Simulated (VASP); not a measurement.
**Be3Cd: relaxation of cell and atoms with PBE**

Be3Cd:

```
Be Cd
1.0
     3.57136    0.00000    0.00000
     0.00000    3.57136    0.00000
     0.00000    0.00000    3.57136
Be Cd
3 1
Direct
  0.00000 0.50000 0.50000
  0.50000 0.00000 0.50000
  0.50000 0.50000 0.00000
  0.00000 0.00000 0.00000
```

| Item | Value |
| --- | --- |
| Program | VASP 6.6.1 |
| Task | relaxation of cell and atoms |
| Functional | PBE |
| Potentials or basis | VASP PAW PBE potentials, release 64 (Be, Cd) |
| Cutoff | 600 eV |
| k mesh | 14 × 14 × 14 |
| Occupations | gaussian, width 0.1 eV |
| Spin | no spin polarisation |
| Dipole correction | no |
| Further INCAR settings | ALGO = Fast; EDIFF = 1e-06; IBRION = 2; EDIFFG = -0.01; NSW = 100; ISIF = 3 |

```yaml
Relaxed_volume: 11.59 Å³/atom
Relaxed_cell: a = 3.592 Å, b = 3.592 Å, c = 3.592 Å, α = 90.00°, β = 90.00°, γ = 90.00°
Space_group_after_relaxing_to_0.1_Å: Pm-3m (No. 221)
Energy_gained_by_relaxing: 1.0 meV/atom
Ionic_steps: 2
Pressure_after_relaxing: 0.0 GPa
```

Step by step:
| step | energy change (eV) | largest force (eV/Å) | pressure (GPa) | volume (Å³) |
| --- | --- | --- | --- | --- |
| 1 | 0.0000 | 0.0000 | 1.71 | 45.55 |
| 2 | -0.0042 | 0.0000 | -0.02 | 46.36 |

Final structure:
```xyz
4
Lattice="3.5923 0.0000 0.0000 0.0000 3.5923 0.0000 0.0000 0.0000 3.5923" Properties=species:S:1:pos:R:3 pbc="T T T"
Be    0.0000    1.7962    1.7962
Be    1.7962    0.0000    1.7962
Be    1.7962    1.7962    0.0000
Cd    0.0000    0.0000    0.0000
```

Levels at points of the mesh, in eV from the Fermi level:
| k point | band 5 | band 6 | band 7 | band 8 | band 9 | band 10 | band 11 | band 12 | band 13 |
| --- | --- | --- | --- | --- | --- | --- | --- | --- | --- |
| (0.00, 0.00, 0.00) | -9.79 | -9.79 | -2.11 | -2.11 | -2.11 | 2.72 | 3.39 | 3.39 | 6.05 |
| (0.50, 0.00, 0.00) | -9.78 | -7.98 | -7.81 | 1.20 | 1.20 | 1.29 | 1.29 | 3.06 | 3.67 |
| (0.50, 0.50, 0.00) | -9.57 | -5.59 | -5.45 | -5.45 | -4.33 | 3.11 | 4.17 | 4.17 | 6.16 |
| (0.50, 0.50, 0.50) | -9.55 | -4.15 | -4.15 | -4.15 | -4.14 | -1.28 | -0.05 | -0.05 | -0.05 |

It took 86 s on 1 thread of AMD EPYC 7R13 Processor (Zen 3) (shared host), peak memory 0.21 GiB.

Caveat: the highest band is partly filled, so the run has too few bands.
